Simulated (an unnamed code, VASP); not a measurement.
**NaYAg in VASP and in the unnamed code**

```
Na Y Ag
1.0
     4.66200    0.00000    0.00000
    -2.33100    4.03742    0.00000
     0.00000    0.00000    7.27413
Na Y Ag
2 2 2
Direct
  0.33330 0.66670 0.27900
  0.66660 0.33330 0.77900
  0.00000 0.00000 0.00000
  0.00000 0.00000 0.50000
  0.33330 0.66670 0.68500
  0.66660 0.33330 0.18500
```

Alike in both runs: task single point; functional r2SCAN; k mesh 6 × 6 × 4; no spin polarisation.

|  | VASP | unnamed code |
| --- | --- | --- |
| version | VASP 6.6.1 | unnamed code |
| potentials or method | VASP PAW PBE potentials, release 64 (Na_pv, Y_sv, Ag), cutoff 550 eV | PAW plane waves |
| occupations | methfessel-paxton of order 1, width 0.0116 eV | cold, width 0.0116 eV |
| valence electrons in the cell | 58 | 78 |

|  | VASP | unnamed code | unnamed code less VASP |
| --- | --- | --- | --- |
| pressure (GPa) | 6.3 | 6.3 | -0.02 |
| traceless stress, the component that is largest in VASP (GPa) | -0.75 | -0.83 | -0.083 |
| rms of the force components (eV/Å) | 0.149 | 0.139 | -0.0100 |

VASP's potentials were made for PBE, not for r2SCAN. Atom by atom the forces differ by 0.011 eV/Å (rms over components). VASP's potentials hold 58 valence electrons a cell and the unnamed code's 78, so a difference there can come from the potentials and not from the codes. The unnamed code's warnings: structure snapped to symmetry.
